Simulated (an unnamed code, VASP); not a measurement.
## Cs2VH6 in VASP and in the unnamed code

File INCAR:

```
ALGO = Normal ; EDIFF = 1E-6
ENCUT = 520 ; GGA = PE
ISIF = 2 ; ISMEAR = 0
ISPIN = 2 ; LASPH = T
LCHARG = T ; LELF = T
LMAXMIX = 4 ; LORBIT = 11
LREAL = F ; LVHAR = T
LWAVE = F ; MAGMOM = 0 0 2 0 0 0 0 0 0
NBANDS = 32 ; NELM = 150
PREC = Accurate ; SIGMA = 0.1
```

File KPOINTS:

```
k-points
0
Gamma
  4 4 4
```

The input POSCAR:

```
Cs2VH6
1.0
    0.0000000000      4.2764795500      4.2764795500
    4.2764795500      0.0000000000      4.2764795500
    4.2764795500      4.2764795500      0.0000000000
Cs V H
2 1 6
Direct
    0.2500000000      0.2500000000      0.2500000000
    0.7500000000      0.7500000000      0.7500000000
    0.0000000000      0.0000000000      0.0000000000
    0.1862282200      0.8137717800      0.8137717800
    0.8137717800      0.1862282200      0.1862282200
    0.8137717800      0.1862282200      0.8137717800
    0.1862282200      0.8137717800      0.1862282200
    0.8137717800      0.8137717800      0.1862282200
    0.1862282200      0.1862282200      0.8137717800
```

Input for the unnamed code:

```yaml
crystal:
  lattice:
    - [0.0, 4.27647955, 4.27647955]
    - [4.27647955, 0.0, 4.27647955]
    - [4.27647955, 4.27647955, 0.0]
  atoms:
    - { symbol: Cs, position: [0.25, 0.25, 0.25] }
    - { symbol: Cs, position: [0.75, 0.75, 0.75] }
    - { symbol: V, position: [0.0, 0.0, 0.0], spin: 2.0 }
    - { symbol: H, position: [0.18622822, 0.81377178, 0.81377178] }
    - { symbol: H, position: [0.81377178, 0.18622822, 0.18622822] }
    - { symbol: H, position: [0.81377178, 0.18622822, 0.81377178] }
    - { symbol: H, position: [0.18622822, 0.81377178, 0.18622822] }
    - { symbol: H, position: [0.81377178, 0.81377178, 0.18622822] }
    - { symbol: H, position: [0.18622822, 0.18622822, 0.81377178] }
basis:
  ecutwfc: 420
kpoints:
  mp_grid: { grid: [4, 4, 4] }
hamiltonian:
  xc: pbe
scf:
  occupations: { method: gaussian, width: 0.1 }
  lower_state_search: "off"
output:
  forces: true
  stress: true
  eigenvalues: true
  populations: true
magnetization:
  spin_polarized: true
```

Alike in both runs: task single point; functional PBE; k mesh 4 × 4 × 4; occupations gaussian, width 0.1 eV; collinear spin.

|  | VASP | unnamed code |
| --- | --- | --- |
| version | VASP 6.6.1 | unnamed code |
| potentials or method | VASP PAW PBE potentials, release 64 (Cs_sv, V_sv, H) | scalar-relativistic, plane waves, PAW |
| plane-wave cutoff (eV) | 520 | 420 |
| valence electrons in the cell | 37 | 37 |

The unnamed code gave:

| Item | Value |
| --- | --- |
| gap on the k mesh at the Fermi level (eV) | none |
| pressure (GPa) | 9.6 |
| rms of the force components (eV/Å) | 0.965 |
| net moment per atom (μB) | 0.11 |
| size of the moment on the site where the two differ most (μB) | 0.57 |

Question: Which values does VASP return?

Answer: gap on the k mesh at the Fermi level (eV): none; pressure (GPa): 9.6; rms of the force components (eV/Å): 0.968; net moment per atom (μB): 0.11; size of the moment on the site where the two differ most (μB): 0.92.

Site moments also hang on the region over which each program counts them. Atom by atom the forces differ by 0.002 eV/Å (rms over components). A gap of «none» marks a metal or a gap that the smearing closes.

Neither program's run includes spin-orbit coupling.

How long it took:

- unnamed code: 3.5 s of wall time on 1 thread of an AMD EPYC 9R45 (Zen 5), started by `dft run input.yaml --threads 1 --pin off --max-ram 2560MiB --backend cpu --events-out ev --progress --plain --runs-dir out`.

Each run was timed once on a host shared with other jobs, which can slow it. A time includes anything else that the run computed. The unnamed code was a development build.
